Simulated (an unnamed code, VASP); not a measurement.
Al: VASP beside the unnamed code

INCAR

```
SYSTEM = Al
  ALGO = Normal
  EDIFF = 1E-6
  ENCUT = 520
  GGA = PE
  ISIF = 2
  ISMEAR = 0
  LASPH = .True.
  LCHARG = .False.
  LREAL = .False.
  LWAVE = .False.
  NBANDS = 10
  NELM = 60
  PREC = Accurate
  SIGMA = 0.1
```

The input KPOINTS:

```
k-points
0
Gamma
  18 18 14
  0 0 0
```

POSCAR

```
Al
1.0
    2.0208104607      2.0208104607      0.0000000000
   -2.0208104607      2.0208104607      0.0000000000
    0.0000000000      0.0000000000      4.1628695490
Al
2
Direct
    0.0000000000      0.0000000000      0.0000000000
    0.5000000000      0.5000000000      0.5000000000
```

Input for the unnamed code:

```yaml
crystal:
  lattice:
    - [2.0208104607, 2.0208104607, 0.0]
    - [-2.0208104607, 2.0208104607, 0.0]
    - [0.0, 0.0, 4.162869549]
  atoms:
    - { symbol: Al, position: [0.0, 0.0, 0.0] }
    - { symbol: Al, position: [0.5, 0.5, 0.5] }
basis:
  ecutwfc: 420
kpoints:
  mp_grid: { grid: [18, 18, 14] }
hamiltonian:
  xc: pbe
scf:
  occupations: { method: gaussian, width: 0.1 }
output:
  forces: true
  stress: true
  eigenvalues: true
  write_density: true
  write_potential: true
  elf: true
  volumetric_format: npy
```

Change from the starting cell: strain along c alone, the other axes held, atoms relaxed: +3.0 %.

Alike in both runs: task single point; functional PBE; k mesh 18 × 18 × 14; occupations gaussian, width 0.1 eV; no spin polarisation.

|  | VASP | unnamed code |
| --- | --- | --- |
| version | VASP 6.6.1 | unnamed code |
| potentials or method | VASP PAW PBE potentials, release 64 (Al) | scalar-relativistic, plane waves, PAW |
| plane-wave cutoff (eV) | 520 | 420 |
| valence electrons in the cell | 6 | 6 |

|  | VASP | unnamed code | unnamed code less VASP |
| --- | --- | --- | --- |
| gap on the k mesh at the Fermi level (eV) | none | none | - |
| pressure (GPa) | -2.2 | -2.2 | +0.04 |
| traceless stress, the component that is largest in VASP (GPa) | -1.23 | -1.23 | -0.001 |

A gap of «none» marks a metal or a gap that the smearing closes.

Run times:

|  | VASP | unnamed code |
| --- | --- | --- |
| wall time | not given | 8.2 s |
| run on | 1 core | 1 thread |
| processor | Intel Xeon 8259CL | Arm Neoverse V1 |
| launch command | `mpirun -np 1 vasp_std > vasp.out` | `dft run input.yaml --threads 1 --pin off --max-ram 2560MiB --backend cpu --events-out ev --progress --plain --runs-dir out` |

Each run was timed once on a host shared with other jobs, which can slow it. A run may also have computed things that aren't shown. The unnamed code was a development build.
